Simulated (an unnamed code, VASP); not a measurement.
## One calculation of NaHF2, two programs

File INCAR:

```
ALGO = Normal
EDIFF = 1E-7
ENCUT = 520
GGA = PS
ISIF = 2
ISMEAR = 0
IVDW = 12
LASPH = T
LCHARG = F
LREAL = F
LWAVE = F
NBANDS = 19
NELM = 100
PREC = Accurate
SIGMA = 0.05
```

KPOINTS

```
k-points
0
Gamma
  9 9 9
```

The input POSCAR:

```
NaHF2
1.0
    1.7138837399      0.9895112386      4.8981333333
   -1.7138837399      0.9895112386      4.8981333333
    0.0000000000     -1.9790224772      4.8981333333
Na H F
1 1 2
Direct
    0.0000000000      0.0000000000      0.0000000000
    0.5000000000      0.5000000000      0.5000000000
    0.4168825606      0.4168825606      0.4168825606
    0.5831174394      0.5831174394      0.5831174394
```

Input for the unnamed code:

```yaml
crystal:
  lattice:
    - [1.7138837399, 0.9895112386, 4.8981333333]
    - [-1.7138837399, 0.9895112386, 4.8981333333]
    - [0.0, -1.9790224772, 4.8981333333]
  atoms:
    - { symbol: Na, position: [0.0, 0.0, 0.0] }
    - { symbol: H, position: [0.5, 0.5, 0.5] }
    - { symbol: F, position: [0.4168825606, 0.4168825606, 0.4168825606] }
    - { symbol: F, position: [0.5831174394, 0.5831174394, 0.5831174394] }
basis:
  ecutwfc: 520.0
kpoints:
  mp_grid: { grid: [9, 9, 9] }
hamiltonian:
  xc: pbesol
  pseudopotentials: { kind: paw }
  dispersion: d3bj
scf:
  occupations: { method: gaussian, width: 0.05 }
output:
  forces: true
  stress: true
  eigenvalues: true
```

Alike in both runs: task single point; functional PBEsol; dispersion D3(BJ); k mesh 9 × 9 × 9; occupations gaussian, width 0.05 eV; no spin polarisation.

|  | VASP | unnamed code |
| --- | --- | --- |
| version | VASP 6.6.1 | unnamed code |
| potentials or method | VASP PAW PBE potentials, release 64 (Na_pv, H, F) | scalar-relativistic, plane waves, PAW |
| plane-wave cutoff (eV) | 520 | 520 |
| valence electrons in the cell | 22 | 24 |

VASP gave:

* gap on the k mesh at the Fermi level (eV): 6.60
* least direct gap on the mesh (eV): 6.77
* pressure (GPa): -5.9
* traceless stress, the component that is largest in VASP (GPa): -9.52
* rms of the force components (eV/Å): 0.583

Problem. What did the unnamed code give for the same quantities?

Solution. gap on the k mesh at the Fermi level (eV): 6.62; least direct gap on the mesh (eV): 6.80; pressure (GPa): -5.8; traceless stress, the component that is largest in VASP (GPa): -9.86; rms of the force components (eV/Å): 0.602.

VASP's potentials were made for PBE, not for PBEsol. Atom by atom the forces differ by 0.018 eV/Å (rms over components). VASP's potentials hold 22 valence electrons a cell and the unnamed code's 24, so a difference there can come from the potentials and not from the codes.

How long it took:

|  | unnamed code | VASP |
| --- | --- | --- |
| wall time | 7.6 s | not given |
| run on | 1 thread | 1 core |
| processor | Arm Neoverse N1 | virtual AMD Turin |
| launch command | `dft run input.yaml --threads 1 --pin off --max-ram 2048MiB --backend cpu --events-out ev --progress --plain --runs-dir out` | `mpirun -np 1 vasp_std > vasp.out` |

Each run was timed once on a host shared with other jobs, which can slow it. A run may also have computed things that aren't shown. The unnamed code was a development build.
